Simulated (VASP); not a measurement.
# ZrSi3O8 (C2) in VASP: relaxation of cell and atoms with PBE

Aim: the relaxation of cell and atoms of ZrSi3O8 with PBE.

Program: VASP 6.6.1. These are calculated values, not measurements. Logs are shortened: lines on timing, memory, paths and dates and some standing lists are left out, and cuts for length are marked.

## 1. The cell of the first run

Symmetry: C2, No. 5, monoclinic system. The conventional cell has a = 7.532 Å, b = 7.661 Å, c = 7.625 Å, α = 90.00°, β = 90.02°, γ = 90.00°. Zr (site symmetry 2) has 4 O at 1.95 to 1.96 Å within 2.6 Å. Within 2.2 Å of Si (site symmetry 1) lie 4 O at 1.63 Å. Si (site symmetry 2) has 4 O at 1.63 Å within 2.2 Å. O (site symmetry 1) has 2 Si at 1.63 Å within 2.2 Å. O (site symmetry 1) has 1 Si at 1.63 Å and 1 Zr at 1.95 Å within 2.2 Å. Within 2.2 Å of O (site symmetry 1) lie 2 Si at 1.63 Å. Within 2.2 Å of O (site symmetry 1) lie 1 Si at 1.63 Å and 1 Zr at 1.96 Å.

## 2. Relaxation of cell and atoms, PBE

Input file INCAR:

```
PREC     = Accurate       # precision mode
ENCUT    = 600            # plane-wave cutoff, eV
EDIFF    = 1E-7           # SCF threshold, eV
ISMEAR   = 0              # smearing method
SIGMA    = 0.02           # smearing width, eV
LREAL    = F              # projectors in reciprocal space
LASPH    = T              # aspherical terms in the spheres
NELM     = 60             # most SCF steps
ALGO     = Normal         # electronic algorithm
ISIF     = 3              # what is computed and relaxed
LWAVE    = F              # write WAVECAR
LCHARG   = F              # write CHGCAR
GGA      = PE             # functional
IBRION   = 2              # ionic algorithm
NSW      = 100            # ionic steps
EDIFFG   = -0.01          # ionic threshold
```

Input file KPOINTS:

```
regular mesh
0
Gamma
  4 4 4
```

Input file POSCAR:

```
ZrSi3O8
1.0
    3.7659143179     -3.8306158438      0.0000000000
    3.7659143179      3.8306158438      0.0000000000
   -0.0032720180      0.0000000000      7.6247012903
Zr Si O
1 3 8
Direct
    0.4801174501      0.5198825499      0.0000000000
    0.9754780603      0.4762886421      0.7302739457
    0.5237113579      0.0245219397      0.2697260543
    0.0231671557      0.9768328443      0.5000000000
    0.0417592823      0.2402095428      0.6055651790
    0.5314933010      0.8570131396      0.0908184146
    0.1429868604      0.4685066990      0.9091815854
    0.7597904572      0.9582407177      0.3944348210
    0.0374594770      0.7396748245      0.6317270075
    0.5376381298      0.3142775887      0.2083347821
    0.6857224113      0.4623618702      0.7916652179
    0.2603251755      0.9625405230      0.3682729925
```

Potentials or basis: VASP PAW PBE potentials, release 64 (Zr_sv, Si, O).

Launch:

```sh
$ cat potpaw_PBE.64/Zr_sv/POTCAR potpaw_PBE.64/Si/POTCAR potpaw_PBE.64/O/POTCAR > POTCAR
$ mpirun -np 1 vasp_std > vasp.out
```

OUTCAR:

```text
PREC = Accurate
   ENCUT = 600
   EDIFF = 1E-7
   ISMEAR = 0
   LREAL = F
   LASPH = T
   NELM = 60
   ISIF = 3
   GGA = PE
   IBRION = 2
   NSW = 100
   EDIFFG = -0.01

 ion  position               nearest neighbor table
   1  0.480  0.520  0.000-   6 1.95   7 1.95  10 1.96  11 1.96   2 3.37   3 3.37   3 3.41   2 3.41

   2  0.975  0.476  0.730-  11 1.63   5 1.63   9 1.63   7 1.63   1 3.37   1 3.41
   3  0.524  0.025  0.270-  10 1.63   8 1.63  12 1.63   6 1.63   1 3.37   1 3.41
   4  0.023  0.977  0.500-   9 1.63  12 1.63   5 1.63   8 1.63
   5  0.042  0.240  0.606-   4 1.63   2 1.63
   6  0.531  0.857  0.091-   3 1.63   1 1.95
   7  0.143  0.469  0.909-   2 1.63   1 1.95
   8  0.760  0.958  0.394-   4 1.63   3 1.63
   9  0.037  0.740  0.632-   4 1.63   2 1.63
  10  0.538  0.314  0.208-   3 1.63   1 1.96
  11  0.686  0.462  0.792-   2 1.63   1 1.96
  12  0.260  0.963  0.368-   4 1.63   3 1.63

  LATTYP: Found a base centered monoclinic cell.
 ALAT       =     7.5318286358
 B/A-ratio  =     1.0171808279
 C/A-ratio  =     1.0123307846
 COS(beta)  =    -0.0004291339

  Lattice vectors:

 A1 = (   3.7659143179,  -3.8306158438,   0.0000000000)
 A2 = (   3.7659143179,   3.8306158438,   0.0000000000)
 A3 = (  -0.0032720180,   0.0000000000,   7.6247012903)

Analysis of symmetry for initial positions (statically):
=====================================================================
 Subroutine PRICEL returns:
 Original cell was already a primitive cell.

 Routine SETGRP: Setting up the symmetry group for a
 base centered monoclinic supercell.

 Subroutine GETGRP returns: Found  2 space group operations
 (whereof  2 operations were pure point group operations)
 out of a pool of  4 trial point group operations.

The static configuration has the point symmetry C_2 .

Analysis of symmetry for dynamics (positions and initial velocities):
=====================================================================
 Subroutine PRICEL returns:
 Original cell was already a primitive cell.

 Routine SETGRP: Setting up the symmetry group for a
 base centered monoclinic supercell.

 Subroutine GETGRP returns: Found  2 space group operations
 (whereof  2 operations were pure point group operations)
 out of a pool of  4 trial point group operations.

The dynamic configuration has the point symmetry C_2 .

 Subroutine INISYM returns: Found  2 space group operations
 (whereof  2 operations are pure point group operations),
 and found     1 'primitive' translations

----------------------------------------------------------------------------------------

                                     Primitive cell

  volume of cell :     219.9844

  direct lattice vectors                    reciprocal lattice vectors
     3.765914318 -3.830615844  0.000000000     0.132769882 -0.130527315  0.000056976
     3.765914318  3.830615844  0.000000000     0.132769882  0.130527315  0.000056976
    -0.003272018  0.000000000  7.624701290     0.000000000  0.000000000  0.131152679

  length of vectors
     5.371752823  5.371752823  7.624701992     0.186185995  0.186185995  0.131152679

  position of ions in fractional coordinates (direct lattice)
     0.480117450  0.519882550  0.000000000
     0.975478060  0.476288642  0.730273946
     0.523711358  0.024521940  0.269726054
     0.023167156  0.976832844  0.500000000
     0.041759282  0.240209543  0.605565179
     0.531493301  0.857013140  0.090818415
     0.142986860  0.468506699  0.909181585
     0.759790457  0.958240718  0.394434821
     0.037459477  0.739674824  0.631727007
     0.537638130  0.314277589  0.208334782
     0.685722411  0.462361870  0.791665218
     0.260325176  0.962540523  0.368272993

  ion indices of the primitive-cell ions
   primitive index   ion index
                 1           1
                 2           2
                 3           3
                 4           4
                 5           5
                 6           6
                 7           7
                 8           8
                 9           9
                10          10
                11          11
                12          12

----------------------------------------------------------------------------------------

 KPOINTS: regular mesh

Automatic generation of k-mesh.
 Grid dimensions read from file:
 generate k-points for:    4    4    4

 Generating k-lattice:

  Cartesian coordinates                     Fractional coordinates (reciprocal lattice)
     0.033192471 -0.032631829  0.000014244     0.250000000  0.000000000  0.000000000
     0.033192471  0.032631829  0.000014244     0.000000000  0.250000000  0.000000000
     0.000000000  0.000000000  0.032788170     0.000000000  0.000000000  0.250000000

  Length of vectors
     0.046546499  0.046546499  0.032788170

  Shift w.r.t. Gamma in fractional coordinates (k-lattice)
     0.000000000  0.000000000  0.000000000

 Subroutine IBZKPT returns following result:
 ===========================================

 Found     24 irreducible k-points:

 Following reciprocal coordinates:
            Coordinates               Weight
  0.000000  0.000000  0.000000      1.000000
  0.250000  0.000000  0.000000      4.000000
  0.500000  0.000000  0.000000      2.000000
  0.250000  0.250000  0.000000      2.000000
  0.500000  0.250000  0.000000      4.000000
 -0.250000  0.250000  0.000000      2.000000
[... 16 lines left out ...]
 -0.250000  0.250000  0.500000      2.000000
  0.500000  0.500000  0.500000      1.000000
   k-points           NKPTS =     24   k-points in BZ     NKDIM =     24   number of bands    NBANDS=     43
   number of dos      NEDOS =    301   number of ions     NIONS =     12
   total plane-waves  NPLWV = 147456
   dimension x,y,z NGX =    48 NGY =   48 NGZ =   64
   dimension x,y,z NGXF=    96 NGYF=   96 NGZF=  128
   ions per type =               1   3   8
   NGX,Y,Z   is equivalent  to a cutoff of  14.86, 14.86, 13.95 a.u.
   NGXF,Y,Z  is equivalent  to a cutoff of  29.71, 29.71, 27.91 a.u.
 SYSTEM =  unknown system
   PREC   = accura    normal or accurate (medium, high low for compatibility)
   ISTART =      0    job   : 0-new  1-cont  2-samecut
   ICHARG =      2    charge: 1-file 2-atom 10-const
   ISPIN  =      1    spin polarized calculation?
   LNONCOLLINEAR =      F non collinear calculations
   LSORBIT =      F    spin-orbit coupling
   LASPH  =      T    aspherical Exc in radial PAW
   ENCUT  =  600.0 eV  44.10 Ry    6.64 a.u.  10.73 10.73 15.23*2*pi/ulx,y,z
   NELM   =     60;   NELMIN=  2; NELMDL= -5     # of ELM steps
   EDIFF  = 0.1E-06   stopping-criterion for ELM
   LREAL  =      F    real-space projection
   EDIFFG = -.1E-01   stopping-criterion for IOM
   NSW    =    100    number of steps for IOM
   IBRION =      2    ionic relax: 0-MD 1-quasi-New 2-CG
   NFREE  =      1    steps in history (QN), initial steepest desc. (CG)
   ISIF   =      3    stress and relaxation
   ISYM   =      2    0-nonsym 1-usesym 2-fastsym
   POTIM  = 0.5000    time-step for ionic-motion
   TEBEG  =    0.0;   TEEND  =   0.0 temperature during run
   PSTRESS=    0.0 pullay stress
   NELECT =      72.0000    total number of electrons
   NUPDOWN=      -1.0000    fix difference up-down
   EMIN   =  10.00;   EMAX   =-10.00  energy-range for DOS
   EFERMI =   0.00;   METHOD = LEGACY
   ISMEAR =     0;   SIGMA  =   0.02  broadening in eV -4-tet -1-fermi 0-gaus
   EFERMI_NEDOS =   21; number of points for ismear=-14 and -15
   IALGO  =     38    algorithm
   IMIX   =      4    mixing-type and parameters
     AMIX     =   0.40;   BMIX     =  1.00
     AMIX_MAG =   1.60;   BMIX_MAG =  1.00
  volume/ion in A,a.u.               =      18.33       123.71
  Fermi-wavevector in a.u.,A,eV,Ry     =   1.128206  2.132000 17.318157  1.272849
  Thomas-Fermi vector in A             =   2.264895
   LORBIT       =      0    0 simple, 1 ext, 2 COOP (PROOUT), +10 PAW based schemes
   GGA     = PE    functional components
   LHFCALC =     F    Hartree Fock is set to
   AEXX    =    0.0000 exact exchange contribution
   IVDW    =     0    specifies the selected vdW correction
   LEPSILON=     F    determine dielectric tensor
   LRPA    =     F    only Hartree local field effects (RPA)
 conjugate gradient relaxation of ions
 non-spin polarized calculation
 Gauss-broadening in eV      SIGMA  =   0.02
  energy-cutoff  :      600.00
  volume of cell :      219.98
 maximum number of plane-waves:      7360
 NGX is ok and might be reduce to    48
   NGX = 21   NGY = 21   NGZ = 31

--------------------------------------- Ionic step        1  -------------------------------------------

 number of electron      71.9999994 magnetization

 Free energy of the ion-electron system (eV)
  ---------------------------------------------------
  ext. energy  EPLUGINS =         0.00000000
  ---------------------------------------------------
  free energy    TOTEN  =       -99.14837991 eV

  energy without entropy =      -99.14837991  energy(sigma->0) =      -99.14837991

------------------------ aborting loop because EDIFF is reached ----------------------------------------

  FORCE on cell =-STRESS in cart. coord.  units (eV):
  Direction    XX          YY          ZZ          XY          YZ          ZX
  --------------------------------------------------------------------------------------
  -------------------------------------------------------------------------------------
  Total       -0.2198414     -0.1577934     -0.1580331      0.0000000      0.0000000     -0.0678153
  in kB       -1.6011361     -1.1492318     -1.1509775      0.0000000      0.0000000     -0.4939088
  external PRESSURE =      -1.3004485 kB  Pullay stress =       0.0000000 kB
[... 119 lines left out ...]
  FREE ENERGIE OF THE ION-ELECTRON SYSTEM (eV)
  ---------------------------------------------------
  free  energy   TOTEN  =       -99.1486510839 eV

  energy  without entropy=      -99.1486510839  energy(sigma->0) =      -99.14865108

[... ionic steps 4 to 33 ...]

--------------------------------------- Ionic step       34  -------------------------------------------

 number of electron      72.0000001 magnetization

------------------------ aborting loop because EDIFF is reached ----------------------------------------

  FORCE on cell =-STRESS in cart. coord.  units (eV):
  Direction    XX          YY          ZZ          XY          YZ          ZX
  --------------------------------------------------------------------------------------
  -------------------------------------------------------------------------------------
  Total       -0.0548325     -0.0091021     -0.0380713      0.0000000      0.0000000     -0.0097263
  in kB       -0.4021054     -0.0667487     -0.2791898      0.0000000      0.0000000     -0.0713260
  external PRESSURE =      -0.2493479 kB  Pullay stress =       0.0000000 kB
[... 77 lines left out ...]
  energy  without entropy=      -99.1497442957  energy(sigma->0) =      -99.14974430

--------------------------------------- Ionic step       36  -------------------------------------------

 number of electron      72.0000002 magnetization

 Free energy of the ion-electron system (eV)
  ---------------------------------------------------
  ext. energy  EPLUGINS =         0.00000000
  ---------------------------------------------------
  free energy    TOTEN  =       -99.14977595 eV

  energy without entropy =      -99.14977595  energy(sigma->0) =      -99.14977595

 E-fermi :  -0.7437     XC(G=0):  -7.5808

 val. band max:       -0.8487345345   @ k =   0.5000   0.0000   0.5000
 cond. band min:       4.3529877446   @ k =   0.0000   0.0000   0.0000
 fundamental gap:      5.2017222791
 Fermi energy:        -0.7437062895

 k-point     1 :       0.0000    0.0000    0.0000
  band No.  band energies     occupation
      1     -47.7265      2.00000
      2     -26.1288      2.00000
      3     -26.0885      2.00000
      4     -26.0586      2.00000
      5     -19.6940      2.00000
      6     -18.8154      2.00000
[... 1132 lines left out ...]
  FREE ENERGIE OF THE ION-ELECTRON SYSTEM (eV)
  ---------------------------------------------------
  free  energy   TOTEN  =       -99.1497759538 eV

  energy  without entropy=      -99.1497759538  energy(sigma->0) =      -99.14977595

 reached required accuracy - stopping structural energy minimisation
```

Wall time 2 h (1 thread of Intel Xeon 8259CL, shared host); peak memory 0.57 GiB.

What came out:

```yaml
Free_energy: -99.1498 eV
Relaxed_volume: 18.19 Å³/atom
Relaxed_cell: a = 5.362 Å, b = 5.362 Å, c = 7.591 Å, α = 90.04°, β = 90.04°, γ = 91.08°
Space_group_after_relaxing_to_0.1_Å: C2 (No. 5)
Energy_gained_by_relaxing: 0.1 meV/atom
Ionic_steps: 36
Pressure_after_relaxing: 0.0 GPa
Largest_force_after_relaxing: 0.009 eV/Å
Band_gap_on_the_k_mesh: 5.20 eV
```

Forces in eV/Å, atoms in the order of the input:
```
Zr   0.000  0.004  0.000
Si   0.000 -0.002  0.008
Si   0.000 -0.002 -0.008
Si   0.000  0.002  0.000
O    0.005 -0.001  0.003
O   -0.003  0.000  0.001
O    0.003  0.000 -0.001
O   -0.005 -0.001 -0.003
O   -0.002 -0.006  0.001
O    0.005  0.006  0.003
O   -0.005  0.006 -0.003
O    0.002 -0.006 -0.001
```

The path:
| step | energy change (eV) | largest force (eV/Å) | pressure (GPa) | volume (Å³) |
| --- | --- | --- | --- | --- |
| 1 | 0.0000 | 0.0900 | -0.13 | 219.98 |
| 2 | 0.0003 | 0.1868 | 0.13 | 219.51 |
| 3 | -0.0003 | 0.0283 | -0.03 | 219.79 |
| 4 | -0.0004 | 0.0345 | 0.05 | 219.62 |
| 5 | -0.0004 | 0.0260 | 0.04 | 219.65 |
| 6 | -0.0005 | 0.0271 | 0.00 | 219.63 |
| 7 | -0.0005 | 0.0368 | -0.01 | 219.63 |
| 8 | -0.0005 | 0.0202 | -0.03 | 219.61 |
| 9 | -0.0006 | 0.0329 | -0.06 | 219.58 |
| 10 | -0.0006 | 0.0324 | -0.06 | 219.53 |
| 11 | -0.0006 | 0.0309 | -0.04 | 219.39 |
| 12 | -0.0007 | 0.0202 | -0.02 | 219.35 |
| 13 | -0.0007 | 0.0250 | 0.02 | 219.25 |
| 14 | -0.0008 | 0.0203 | 0.03 | 219.23 |
| 15 | -0.0008 | 0.0203 | 0.05 | 219.17 |
| 16 | -0.0008 | 0.0498 | 0.08 | 219.04 |
| 17 | -0.0009 | 0.0255 | 0.06 | 219.12 |
| 18 | -0.0009 | 0.0197 | 0.04 | 219.13 |
| 19 | -0.0009 | 0.0242 | 0.00 | 219.15 |
| 20 | -0.0009 | 0.0175 | -0.02 | 219.15 |
| 21 | -0.0010 | 0.0165 | -0.05 | 219.16 |
| 22 | -0.0010 | 0.0143 | -0.04 | 219.11 |
| 23 | -0.0011 | 0.0147 | -0.01 | 218.99 |
| 24 | -0.0011 | 0.0391 | 0.05 | 218.73 |
| 25 | -0.0011 | 0.0257 | 0.02 | 218.86 |
| 26 | -0.0011 | 0.0211 | 0.02 | 218.82 |
| 27 | -0.0012 | 0.0173 | 0.03 | 218.73 |
| 28 | -0.0011 | 0.0501 | 0.04 | 218.53 |
| 29 | -0.0012 | 0.0230 | 0.03 | 218.68 |
| 30 | -0.0012 | 0.0207 | 0.02 | 218.67 |
| 31 | -0.0012 | 0.0207 | -0.02 | 218.65 |
| 32 | -0.0013 | 0.0131 | -0.03 | 218.61 |
| 33 | -0.0013 | 0.0263 | -0.04 | 218.56 |
| 34 | -0.0013 | 0.0238 | -0.02 | 218.48 |
| 35 | -0.0014 | 0.0202 | 0.03 | 218.27 |
| 36 | -0.0014 | 0.0086 | 0.02 | 218.22 |

Final structure:
```
CELL_PARAMETERS angstrom
3.75561 -3.82726 -0.00102
3.75561 3.82726 -0.00102
-0.00534 0.00000 7.59103
ATOMIC_POSITIONS crystal
Zr 0.47908 0.52092 0.00000
Si 0.97428 0.47515 0.73079
Si 0.52485 0.02572 0.26921
Si 0.02397 0.97603 0.50000
O 0.04293 0.23917 0.60614
O 0.53247 0.86060 0.08801
O 0.13940 0.46753 0.91199
O 0.76083 0.95707 0.39386
O 0.03847 0.73867 0.63229
O 0.53916 0.31711 0.21000
O 0.68289 0.46084 0.79000
O 0.26133 0.96153 0.36771
```

Levels at points of the mesh, in eV from the valence-band top:
| k point | band 33 | band 34 | band 35 | band 36 | band 37 | band 38 | band 39 | band 40 |
| --- | --- | --- | --- | --- | --- | --- | --- | --- |
| (0.00, 0.00, 0.00) | -0.42 | -0.19 | -0.02 | 0.00 | 5.20 | 5.82 | 6.07 | 6.62 |
| (0.50, 0.00, 0.00) | -0.58 | -0.29 | -0.18 | -0.15 | 5.77 | 5.80 | 6.44 | 6.92 |
| (0.50, 0.50, 0.00) | -0.71 | -0.50 | -0.27 | -0.25 | 5.67 | 5.74 | 6.53 | 7.05 |
| (0.00, 0.00, 0.50) | -0.33 | -0.23 | -0.17 | -0.10 | 5.77 | 5.92 | 6.20 | 6.36 |
| (0.50, 0.00, 0.50) | -0.75 | -0.40 | -0.08 | 0.00 | 5.78 | 5.82 | 6.43 | 6.83 |
| (0.50, 0.50, 0.50) | -0.62 | -0.57 | -0.38 | -0.24 | 5.69 | 5.80 | 6.50 | 6.98 |
